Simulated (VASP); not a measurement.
TiRh3, 4 atoms in the cell. The typed cell holds 4 atoms: a = 3.822 Å, b = 3.822 Å, c = 3.822 Å, α = 90.00°, β = 90.00°, γ = 90.00°. 

| Quantity | Value |
| --- | --- |
| Program | VASP 6.6.1 |
| Task | single point |
| Functional | PBEsol |
| Potentials or basis | VASP PAW PBE potentials, release 64 (Ti_sv, Rh_pv) |
| Cutoff | 500 eV |
| k mesh | 3 × 3 × 3 |
| Occupations | fermi-dirac, width 0.1 eV |
| Spin | no spin polarisation |
| Dipole correction | no |
| Further INCAR settings | ALGO = Normal; EDIFF = 1e-06; NBANDS = 36 |

Potentials or basis: VASP PAW PBE potentials, release 64 (Ti_sv, Rh_pv).

Run with:

```sh
$ cat potpaw_PBE.64/Ti_sv/POTCAR potpaw_PBE.64/Rh_pv/POTCAR > POTCAR
$ mpirun -np 1 vasp_std > vasp.out
```

Hardware: 1 thread of Intel Xeon 8259CL (shared host).

Estimate the wall time of this run.

It took 55 s on 1 thread of Intel Xeon 8259CL, with other jobs on the host, peak memory 0.13 GiB. Counts: scf iterations 16, k points 14.
